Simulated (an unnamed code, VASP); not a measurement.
## In2O3: VASP beside the unnamed code

```xyz
5
Lattice="-1.8260 1.8260 5.8855 1.8260 -1.8260 5.8855 1.8260 1.8260 -5.8855" Properties=species:S:1:pos:R:3 pbc="T T T"
In    0.0000    1.8260    4.6119
In    0.0000    1.8260    1.2736
O     0.0000    0.0000    9.6842
O     0.0000    0.0000    2.0869
O     0.0000    0.0000    5.8855
```

Alike in both runs: task relaxation of cell and atoms; functional PBE; k mesh 6 × 6 × 6; occupations gaussian, width 0.1 eV; no spin polarisation.

|  | VASP | unnamed code |
| --- | --- | --- |
| version | VASP 6.6.1 | unnamed code |
| potentials or method | VASP PAW PBE potentials, release 64 (In_d, O) | scalar-relativistic, plane waves, PAW |
| plane-wave cutoff (eV) | 600 | 420 |
| valence electrons in the cell | 44 | 44 |

The unnamed code gave:

- gap on the k mesh at the Fermi level, each at its own relaxed structure (eV): 0.24
- relaxed volume (Å³/atom): 15.70
- relaxed length of the cell vector where the two differ most in proportion (Å): 6.427

Problem. What did VASP give for the same quantities?

Solution. gap on the k mesh at the Fermi level, each at its own relaxed structure (eV): 0.20; relaxed volume (Å³/atom): 15.77; relaxed length of the cell vector where the two differ most in proportion (Å): 6.437.

Run times:

- unnamed code: 5.5 s of wall time on 1 thread of an Intel Xeon 6975P-C (Granite Rapids), started by `dft run input.yaml --threads 1 --pin off --max-ram 2560MiB --backend cpu --events-out ev --progress --plain --runs-dir out`.

Each time is that of a single run on a host shared with other jobs, which can slow it. The unnamed code's time covers its whole relaxation, of 2 steps. The unnamed code was a development build.
